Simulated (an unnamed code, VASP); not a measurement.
**One calculation of Ba2Al3C, two programs**

Contents of POSCAR:

```
Ba2Al3C
1.0
    3.6946854849      0.0000000000      0.0000000000
   -1.8473427424      3.1996914889      0.0000000000
    0.0000000000      0.0000000000     21.3016068672
Ba Al C
4 6 2
Direct
    0.3333333333      0.6666666667      0.9280000000
    0.6666666667      0.3333333333      0.4280000000
    0.6666666667      0.3333333333      0.0720000000
    0.3333333333      0.6666666667      0.5720000000
    0.0000000000      0.0000000000      0.5000000000
    0.0000000000      0.0000000000      0.0000000000
    0.3333333333      0.6666666667      0.3650000000
    0.6666666667      0.3333333333      0.8650000000
    0.6666666667      0.3333333333      0.6350000000
    0.3333333333      0.6666666667      0.1350000000
    0.0000000000      0.0000000000      0.2500000000
    0.0000000000      0.0000000000      0.7500000000
```

File INCAR.step1:

```
  PREC = Accurate
  ENCUT = 520
  ISMEAR = 0
  SIGMA = 0.1
  LREAL = False
  LASPH = True
  NELM = 80
  NBANDS = 45
  GGA = PE
  ALGO = Normal
  EDIFF = 1E-4
  LWAVE = True
  LCHARG = False
```

INCAR.step2

```
  PREC = Accurate
  ENCUT = 520
  EDIFF = 1E-7
  ISMEAR = 0
  SIGMA = 0.1
  LREAL = False
  LASPH = True
  NELM = 80
  ALGO = Normal
  ISIF = 2
  LWAVE = False
  LCHARG = False
  METAGGA = R2SCAN
  LMIXTAU = True
  NBANDS = 45
  ISTART = 1
```

KPOINTS

```
regular mesh
0
Gamma
  6 6 1
```

Input for the unnamed code:

```yaml
crystal:
  lattice:
    - [3.6946854849, 0.0, 0.0]
    - [-1.8473427424, 3.1996914889, 0.0]
    - [0.0, 0.0, 21.3016068672]
  atoms:
    - { symbol: Ba, position: [0.3333333333, 0.6666666667, 0.928] }
    - { symbol: Ba, position: [0.6666666667, 0.3333333333, 0.428] }
    - { symbol: Ba, position: [0.6666666667, 0.3333333333, 0.072] }
    - { symbol: Ba, position: [0.3333333333, 0.6666666667, 0.572] }
    - { symbol: Al, position: [0.0, 0.0, 0.5] }
    - { symbol: Al, position: [0.0, 0.0, 0.0] }
    - { symbol: Al, position: [0.3333333333, 0.6666666667, 0.365] }
    - { symbol: Al, position: [0.6666666667, 0.3333333333, 0.865] }
    - { symbol: Al, position: [0.6666666667, 0.3333333333, 0.635] }
    - { symbol: Al, position: [0.3333333333, 0.6666666667, 0.135] }
    - { symbol: C, position: [0.0, 0.0, 0.25] }
    - { symbol: C, position: [0.0, 0.0, 0.75] }
basis:
  ecutwfc: 500
kpoints:
  mp_grid: { grid: [6, 6, 1] }
hamiltonian:
  xc: r2scan
scf:
  occupations: { method: gaussian, width: 0.1 }
  lower_state_search: "off"
output:
  forces: true
  stress: true
  eigenvalues: true
```

Alike in both runs: task single point; functional r2SCAN; k mesh 6 × 6 × 1; occupations gaussian, width 0.1 eV; no spin polarisation.

```csv
,VASP,unnamed code
version,VASP 6.6.1,unnamed code
potentials or method,"VASP PAW PBE potentials, release 64 (Ba_sv, Al, C)","scalar-relativistic, plane waves, PAW"
plane-wave cutoff (eV),520,500
valence electrons in the cell,66,66
```

The unnamed code gave:

* gap on the k mesh at the Fermi level (eV): none
* rms of the force components (eV/Å): 2.106

Q: What did VASP give for the same quantities?

A: gap on the k mesh at the Fermi level (eV): none; rms of the force components (eV/Å): 2.123.

VASP's potentials were made for PBE, not for r2SCAN. Atom by atom the forces differ by 0.027 eV/Å (rms over components). A gap of «none» marks a metal or a gap that the smearing closes. With one functional, cell and mesh, what is left measures potentials, basis and numerics.

Neither program's run includes spin-orbit coupling.

How long it took:

- unnamed code: 22 s of wall time on 1 thread of an Arm Neoverse V1, started by `dft run input.yaml --threads 1 --pin off --max-ram 2560MiB --backend cpu --events-out ev --progress --plain --runs-dir out`.

Each run was timed once on a shared host, so it is rough. A run may also have computed things that aren't shown. The unnamed code was a development build.
